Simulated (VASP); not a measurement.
# Ir (C2/m) in VASP: notebook

The runs below take Ir through single point, with LDA.

Program: VASP 6.6.1. These are calculated values, not measurements. Logs are shortened: lines on timing, memory, paths and dates and some standing lists are left out, and cuts for length are marked.

### Step 1. The cell of the first run

Symmetry: C2/m, No. 12, monoclinic system. The conventional cell has a = 4.497 Å, b = 2.695 Å, c = 2.697 Å, α = 90.00°, β = 122.27°, γ = 90.00°. Within 3.5 Å of Ir (site symmetry 2/m) lie 12 Ir at 2.62 to 2.77 Å.

### Step 2. Single point, LDA (engineering shear strain xz -0.0550, engineering shear strain yz -0.0550)

Input file INCAR:

```
ALGO = Normal ; EDIFF = 1E-6
ENCUT = 560 ; GGA_COMPAT = F
ISIF = 2 ; ISMEAR = 0
LASPH = T ; LCHARG = F
LREAL = F ; LWAVE = F
NBANDS = 14 ; NELM = 120
PREC = Accurate ; SIGMA = 0.15
```

Input file KPOINTS:

```
k-points
0
Gamma
  20 20 20
```

Input file POSCAR:

```
Ir
1.0
   -0.0523986665      1.8530073892      1.8530073892
    1.8530073892     -0.0523986665      1.8530073892
    1.9054060557      1.9054060557     -0.1047973331
Ir
1
Direct
    0.0000000000      0.0000000000      0.0000000000
```

Potentials or basis: VASP PAW LDA potentials, release 64 (Ir_sv_GW).

On the command line:

```sh
$ cat potpaw_LDA.64/Ir_sv_GW/POTCAR > POTCAR
$ mpirun -np 1 vasp_std > vasp.out
```

OUTCAR:

```text
EDIFF = 1E-6
   ENCUT = 560
   ISIF = 2
   ISMEAR = 0
   LASPH = T
   LREAL = F
   NELM = 120
   PREC = Accurate

 ion  position               nearest neighbor table
   1  0.000  0.000  0.000-

  LATTYP: Found a base centered monoclinic cell.
 ALAT       =     4.4965463505
 B/A-ratio  =     0.5992712797
 C/A-ratio  =     0.5997243074
 COS(beta)  =    -0.5338542620

  Lattice vectors:

 A1 = (   0.0523986665,  -1.8530073892,  -1.8530073892)
 A2 = (  -1.8530073892,   0.0523986665,  -1.8530073892)
 A3 = (   1.9054060557,   1.9054060557,  -0.1047973331)

Analysis of symmetry for initial positions (statically):
=====================================================================
 Subroutine PRICEL returns:
 Original cell was already a primitive cell.

 Routine SETGRP: Setting up the symmetry group for a
 base centered monoclinic supercell.

 Subroutine GETGRP returns: Found  4 space group operations
 (whereof  4 operations were pure point group operations)
 out of a pool of  4 trial point group operations.

The static configuration has the point symmetry C_2h.

Analysis of symmetry for dynamics (positions and initial velocities):
=====================================================================
 Subroutine PRICEL returns:
 Original cell was already a primitive cell.

 Routine SETGRP: Setting up the symmetry group for a
 base centered monoclinic supercell.

 Subroutine GETGRP returns: Found  4 space group operations
 (whereof  4 operations were pure point group operations)
 out of a pool of  4 trial point group operations.

The dynamic configuration has the point symmetry C_2h.

 Subroutine INISYM returns: Found  4 space group operations
 (whereof  4 operations are pure point group operations),
 and found     1 'primitive' translations

----------------------------------------------------------------------------------------

                                     Primitive cell

  volume of cell :      13.8145

  direct lattice vectors                    reciprocal lattice vectors
    -0.052398667  1.853007389  1.853007389    -0.255184017  0.269638499  0.262808756
     1.853007389 -0.052398667  1.853007389     0.269638499 -0.255184017  0.262808756
     1.905406056  1.905406056 -0.104797333     0.255581515  0.255581515 -0.248354275

  length of vectors
     2.621071992  2.621071992  2.696688146     0.454854092  0.454854092  0.438547224

  position of ions in fractional coordinates (direct lattice)
     0.000000000  0.000000000  0.000000000

  ion indices of the primitive-cell ions
   primitive index   ion index
                 1           1

----------------------------------------------------------------------------------------

 KPOINTS: k-points

Automatic generation of k-mesh.
 Grid dimensions read from file:
 generate k-points for:   20   20   20

 Generating k-lattice:

  Cartesian coordinates                     Fractional coordinates (reciprocal lattice)
    -0.012759201  0.013481925  0.013140438     0.050000000  0.000000000  0.000000000
     0.013481925 -0.012759201  0.013140438     0.000000000  0.050000000  0.000000000
     0.012779076  0.012779076 -0.012417714     0.000000000  0.000000000  0.050000000

  Length of vectors
     0.022742705  0.022742705  0.021927361

  Shift w.r.t. Gamma in fractional coordinates (k-lattice)
     0.000000000  0.000000000  0.000000000

 Subroutine IBZKPT returns following result:
 ===========================================

 Found   2112 irreducible k-points:

 Following reciprocal coordinates:
            Coordinates               Weight
  0.000000  0.000000  0.000000      1.000000
  0.050000  0.000000 -0.000000      4.000000
  0.100000  0.000000 -0.000000      4.000000
  0.150000  0.000000 -0.000000      4.000000
  0.200000  0.000000 -0.000000      4.000000
  0.250000 -0.000000 -0.000000      4.000000
[... 16 lines left out ...]
 -0.400000  0.050000 -0.000000      4.000000
 -0.350000  0.050000  0.000000      4.000000
 [... further k-points ...]
   k-points           NKPTS =   2112   k-points in BZ     NKDIM =   2112   number of bands    NBANDS=     14
   number of dos      NEDOS =    301   number of ions     NIONS =      1
   total plane-waves  NPLWV =   9600
   dimension x,y,z NGX =    20 NGY =   20 NGZ =   24
   dimension x,y,z NGXF=    40 NGYF=   40 NGZF=   48
   ions per type =               1
   NGX,Y,Z   is equivalent  to a cutoff of  12.69, 12.69, 14.80 a.u.
   NGXF,Y,Z  is equivalent  to a cutoff of  25.37, 25.37, 29.59 a.u.
 SYSTEM =  unknown system
   PREC   = accura    normal or accurate (medium, high low for compatibility)
   ISTART =      0    job   : 0-new  1-cont  2-samecut
   ICHARG =      2    charge: 1-file 2-atom 10-const
   ISPIN  =      1    spin polarized calculation?
   LNONCOLLINEAR =      F non collinear calculations
   LSORBIT =      F    spin-orbit coupling
   LASPH  =      T    aspherical Exc in radial PAW
   ENCUT  =  560.0 eV  41.16 Ry    6.42 a.u.   5.06  5.06  5.20*2*pi/ulx,y,z
   NELM   =    120;   NELMIN=  2; NELMDL= -5     # of ELM steps
   EDIFF  = 0.1E-05   stopping-criterion for ELM
   LREAL  =      F    real-space projection
   EDIFFG = 0.1E-04   stopping-criterion for IOM
   NSW    =      0    number of steps for IOM
   IBRION =     -1    ionic relax: 0-MD 1-quasi-New 2-CG
   NFREE  =      0    steps in history (QN), initial steepest desc. (CG)
   ISIF   =      2    stress and relaxation
   ISYM   =      2    0-nonsym 1-usesym 2-fastsym
   POTIM  = 0.5000    time-step for ionic-motion
   TEBEG  =    0.0;   TEEND  =   0.0 temperature during run
   PSTRESS=    0.0 pullay stress
   NELECT =      17.0000    total number of electrons
   NUPDOWN=      -1.0000    fix difference up-down
   EMIN   =  10.00;   EMAX   =-10.00  energy-range for DOS
   EFERMI =   0.00;   METHOD = LEGACY
   ISMEAR =     0;   SIGMA  =   0.15  broadening in eV -4-tet -1-fermi 0-gaus
   EFERMI_NEDOS =   21; number of points for ismear=-14 and -15
   IALGO  =     38    algorithm
   IMIX   =      4    mixing-type and parameters
     AMIX     =   0.40;   BMIX     =  1.00
     AMIX_MAG =   1.60;   BMIX_MAG =  1.00
  volume/ion in A,a.u.               =      13.81        93.22
  Fermi-wavevector in a.u.,A,eV,Ry     =   1.754336  3.315214 41.874569  3.077694
  Thomas-Fermi vector in A             =   2.824296
   LORBIT       =      0    0 simple, 1 ext, 2 COOP (PROOUT), +10 PAW based schemes
   GGA     = CA    functional components
   LHFCALC =     F    Hartree Fock is set to
   AEXX    =    0.0000 exact exchange contribution
   IVDW    =     0    specifies the selected vdW correction
   LEPSILON=     F    determine dielectric tensor
   LRPA    =     F    only Hartree local field effects (RPA)
 non-spin polarized calculation
 Gauss-broadening in eV      SIGMA  =   0.15
  energy-cutoff  :      560.00
  volume of cell :       13.81
 maximum number of plane-waves:       428
   NGX = 11   NGY = 11   NGZ = 11

 number of electron      17.0000000 magnetization

 Free energy of the ion-electron system (eV)
  ---------------------------------------------------
  ext. energy  EPLUGINS =         0.00000000
  ---------------------------------------------------
  free energy    TOTEN  =       -10.83410477 eV

  energy without entropy =      -10.82456671  energy(sigma->0) =      -10.82933574

 E-fermi :  13.0690     XC(G=0): -14.9317

 val. band max:       13.0646418244   @ k =   0.5000   0.1000   0.1000
 cond. band min:      13.0692293133   @ k =  -0.3500  -0.3500   0.1000
 fundamental gap:      0.0045874889
 Fermi energy:        13.0690477836

 k-point     1 :       0.0000    0.0000    0.0000
  band No.  band energies     occupation
      1     -79.4845      2.00000
      2     -36.1589      2.00000
      3     -36.1158      2.00000
      4     -36.0750      2.00000
      5       1.7890      2.00000
      6       8.4495      2.00000
      7       8.9251      2.00000
      8       9.7066      2.00000
      9      11.9846      2.00000
     10      12.0020      2.00000
     11      26.6550      0.00000
     12      31.1984      0.00000
     13      32.3481      0.00000
     14      33.6224      0.00000

 k-point     2 :       0.0500    0.0000   -0.0000
  band No.  band energies     occupation
      1     -79.4828      2.00000
      2     -36.1637      2.00000
      3     -36.1325      2.00000
      4     -36.0827      2.00000
      5       1.9049      2.00000
      6       8.4860      2.00000
      7       8.9019      2.00000
      8       9.7358      2.00000
      9      11.9459      2.00000
     10      11.9632      2.00000
     11      26.8601      0.00000
     12      31.2408      0.00000
     13      32.0884      0.00000
     14      33.6875      0.00000

 k-point     3 :       0.1000    0.0000   -0.0000
  band No.  band energies     occupation
      1     -79.4773      2.00000
      2     -36.2068      2.00000
      3     -36.1584      2.00000
      4     -36.0972      2.00000
      5       2.2425      2.00000
      6       8.5660      2.00000
      7       8.8311      2.00000
      8       9.8504      2.00000
      9      11.8455      2.00000
     10      11.8739      2.00000
     11      27.4337      0.00000
     12      30.5658      0.00000
     13      32.3123      0.00000
     14      34.1221      0.00000
[... 324 lines left out ...]
 k-point    23 :      -0.4000    0.0500   -0.0000
  band No.  band energies     occupation
      1     -79.4107      2.00000
      2     -36.9514      2.00000
      3     -36.2479      2.00000
      4     -36.2247      2.00000
      5       4.8811      2.00000
      6       8.4712      2.00000
      7       9.7100      2.00000
      8      11.0021      2.00000
      9      13.3558      0.00687
     10      14.3430      0.00000
     11      22.0337      0.00000
     12      27.0758      0.00000
     13      32.1239      0.00000
     14      34.0994      0.00000

 k-point    24 :      -0.3500    0.0500    0.0000
  band No.  band energies     occupation
      1     -79.4184      2.00000
      2     -36.8661      2.00000
      3     -36.2392      2.00000
      4     -36.2111      2.00000
      5       4.8565      2.00000
      6       8.6096      2.00000
      7       9.8202      2.00000
      8      10.0280      2.00000
      9      12.8272      1.97739
     10      13.8356      0.00000
     11      23.5185      0.00000
     12      27.7853      0.00000
     13      33.0785      0.00000
     14      35.4218      0.00000

 [... further k-points ...]

------------------------ aborting loop because EDIFF is reached ----------------------------------------

  FORCE on cell =-STRESS in cart. coord.  units (eV):
  Direction    XX          YY          ZZ          XY          YZ          ZX
  --------------------------------------------------------------------------------------
  -------------------------------------------------------------------------------------
  Total        0.1847582      0.1847582      0.3994386      0.0165745      1.4117777      1.4117776
  in kB       21.4278736     21.4278736     46.3260623      1.9222816    163.7350414    163.7350410
  external PRESSURE =      29.7272698 kB  Pullay stress =       0.0000000 kB

 VOLUME and BASIS-vectors are now :
 -----------------------------------------------------------------------------
  energy-cutoff  :      560.00
  volume of cell :       13.81
      direct lattice vectors                 reciprocal lattice vectors
    -0.052398667  1.853007389  1.853007389    -0.255184017  0.269638499  0.262808756
     1.853007389 -0.052398667  1.853007389     0.269638499 -0.255184017  0.262808756
     1.905406056  1.905406056 -0.104797333     0.255581515  0.255581515 -0.248354275

 POSITION                                       TOTAL-FORCE (eV/Angst)
 -----------------------------------------------------------------------------------
      0.00000      0.00000      0.00000         0.000000      0.000000     -0.000000
 -----------------------------------------------------------------------------------
    total drift:                                0.000000      0.000000      0.000000

  FREE ENERGIE OF THE ION-ELECTRON SYSTEM (eV)
  ---------------------------------------------------
  free  energy   TOTEN  =       -10.8341047682 eV

  energy  without entropy=      -10.8245667110  energy(sigma->0) =      -10.82933574
```

It took 4.8 min on 1 thread of Intel Xeon 6975P-C (Granite Rapids), shared host; peak memory 0.55 GiB.

Results:

```yaml
Free_energy: -10.8341 eV
Pressure: 3.0 GPa
Band_gap_on_the_k_mesh: zero (an odd number of electrons rules out a gap without spin polarisation)
```

Levels at points of the mesh, in eV from the Fermi level:
```csv
k point,band 5,band 6,band 7,band 8,band 9,band 10,band 11,band 12
"(0.00, 0.00, 0.00)",-11.28,-4.62,-4.14,-3.36,-1.08,-1.07,13.59,18.13
"(0.50, 0.00, 0.00)",-8.30,-4.72,-3.41,-0.69,0.53,1.36,7.70,13.35
"(0.50, 0.50, 0.00)",-8.14,-7.56,0.76,1.49,1.85,1.87,11.07,11.65
"(0.00, 0.00, 0.50)",-8.45,-4.38,-3.57,-1.23,0.64,1.06,6.78,13.72
"(0.50, 0.00, 0.50)",-8.15,-7.58,0.88,1.58,1.74,1.82,10.68,11.00
"(0.50, 0.50, 0.50)",-8.20,-4.60,-3.89,-0.09,0.94,1.47,8.52,12.90
```

Caveat: the cell differs from its parent crystal (engineering shear strain xz -0.0550, engineering shear strain yz -0.0550); spin-orbit coupling is left out, which moves the levels of the heavy elements.

### Step 3. Single point, LDA (engineering shear strain xz -0.0733, engineering shear strain yz -0.0733)

Input file INCAR:

```
  PREC = Accurate
  ENCUT = 560
  EDIFF = 1E-6
  ISMEAR = 0
  SIGMA = 0.15
  LREAL = F
  LASPH = T
  NELM = 120
  ALGO = Normal
  ISIF = 2
  LWAVE = F
  LCHARG = F
  GGA = CA
  NBANDS = 14
  GGA_COMPAT = F
```

Input file KPOINTS:

```
Automatic mesh
0
Gamma
  20 20 20
```

Input file POSCAR:

```
Ir
1.0
   -0.0698331319      1.8355729238      1.8355729238
    1.8355729238     -0.0698331319      1.8355729238
    1.9054060557      1.9054060557     -0.1396662639
Ir
1
Direct
    0.0000000000      0.0000000000      0.0000000000
```

Potentials or basis: VASP PAW LDA potentials, release 64 (Ir_sv_GW).

On the command line:

```sh
$ cat potpaw_LDA.64/Ir_sv_GW/POTCAR > POTCAR
$ mpirun -np 1 vasp_std > vasp.out
```

It took 2.4 min on 1 thread of Intel Xeon 6975P-C (Granite Rapids), shared host; peak memory 0.54 GiB.

The run converged. Its results:

```yaml
Free_energy: -10.7737 eV
Pressure: 5.5 GPa
Band_gap_on_the_k_mesh: zero (an odd number of electrons rules out a gap without spin polarisation)
```

Stress tensor (GPa, compression positive):
```
 4.05  0.44 21.43
 0.44  4.05 21.43
21.43 21.43  8.46
```

Levels at points of the mesh, in eV from the Fermi level:
| k point | band 4 | band 5 | band 6 | band 7 | band 8 | band 9 | band 10 | band 11 | band 12 | band 13 |
| --- | --- | --- | --- | --- | --- | --- | --- | --- | --- | --- |
| (0.00, 0.00, 0.00) | -49.12 | -11.29 | -4.82 | -4.26 | -3.15 | -1.01 | -0.99 | 13.55 | 17.81 | 19.32 |
| (0.50, 0.00, 0.00) | -49.29 | -8.31 | -4.91 | -3.17 | -0.68 | 0.35 | 1.45 | 7.79 | 13.38 | 18.30 |
| (0.50, 0.50, 0.00) | -49.45 | -8.15 | -7.57 | 0.64 | 1.41 | 1.90 | 2.02 | 11.18 | 11.66 | 11.77 |
| (0.00, 0.00, 0.50) | -49.21 | -8.51 | -4.51 | -3.39 | -1.39 | 0.54 | 1.08 | 6.54 | 13.87 | 19.64 |
| (0.50, 0.00, 0.50) | -49.42 | -8.17 | -7.60 | 0.83 | 1.57 | 1.83 | 1.84 | 10.38 | 11.07 | 13.10 |
| (0.50, 0.50, 0.50) | -49.36 | -8.19 | -4.76 | -3.83 | 0.14 | 0.93 | 1.65 | 8.87 | 12.77 | 17.90 |

Caveat: the cell differs from its parent crystal (engineering shear strain xz -0.0733, engineering shear strain yz -0.0733); the cell stands under pressure; spin-orbit coupling is left out, which moves the levels of the heavy elements.
